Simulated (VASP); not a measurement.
Wanted: the native input for a VASP 6.6.1 run.

```
Task                   : relaxation of cell and atoms
Functional             : PBE
Potentials or basis    : VASP PAW PBE potentials, release 64 (Be, Cd, S)
Cutoff                 : 550 eV
k mesh                 : 12 × 12 × 4
Occupations            : gaussian, width 0.1 eV
Spin                   : no spin polarisation
Dipole correction      : no
Second try             : timeout
Further INCAR settings : ALGO = Normal; EDIFF = 1e-07; IBRION = 2; EDIFFG = -0.01; NSW = 100; ISIF = 3
```

The structure of BeCd2S3 lies in POSCAR:

```
BeCd2S3
1.0
    4.1950400500      0.0000000000      0.0000000000
   -2.0975200200      3.6330112500      0.0000000000
    0.0000000000      0.0000000000      8.8346859800
Be Cd S
1 2 3
Direct
    0.6666666700      0.3333333300      0.0000000000
    0.3333333300      0.6666666700      0.2462391900
    0.3333333300      0.6666666700      0.7537608100
    0.6666666700      0.3333333300      0.5000000000
    0.0000000000      0.0000000000      0.0000000000
    0.0000000000      0.0000000000      0.5000000000
```

The cell was generated, and may not be a known phase.

The input as run:

INCAR

```
SYSTEM = BeCd2S3
PREC = Accurate ; ENCUT = 550
EDIFF = 1E-7 ; ISMEAR = 0
SIGMA = 0.1 ; LREAL = .False.
LASPH = .True. ; NELM = 120
ALGO = Normal ; ISIF = 3
LWAVE = .False. ; LCHARG = .False.
GGA = PE ; IBRION = 2
NSW = 100 ; EDIFFG = -0.01
GGA_COMPAT = .False. ; NELMIN = 4
KPAR = 8
```

KPOINTS

```
Automatic mesh
0
Gamma
  12 12 4
  0 0 0
```

Potentials or basis: VASP PAW PBE potentials, release 64 (Be, Cd, S).

The run is started by

```console
$ cat potpaw_PBE.64/Be/POTCAR potpaw_PBE.64/Cd/POTCAR potpaw_PBE.64/S/POTCAR > POTCAR
$ mpirun -np 8 vasp_std > vasp.out
```

Results of the run:

```
Relaxed volume                        : 26.14 Å³/atom
Relaxed cell                          : a = 3.724 Å, b = 3.724 Å, c = 13.058 Å, α = 90.00°, β = 90.00°, γ = 120.00°
Space group after relaxing (to 0.1 Å) : P-6m2 (No. 187)
Energy gained by relaxing             : 158.4 meV/atom
Ionic steps                           : 33
Pressure after relaxing               : 0.0 GPa
Largest force after relaxing          : 0.007 eV/Å
Band gap on the k mesh                : zero (bands 22 and 23 overlap by 0.76 eV)
```

Caveat: the volume moved by over 15 % at a fixed basis, so the end points are rough; semilocal functionals underestimate gaps, and a narrow one can read as zero.

Wall time 11 min on 8 MPI ranks on Intel(R) Xeon(R) Platinum 8375C CPU @ 2.90GHz (Ice Lake), with other jobs on the host, peak memory 0.46 GiB a rank.
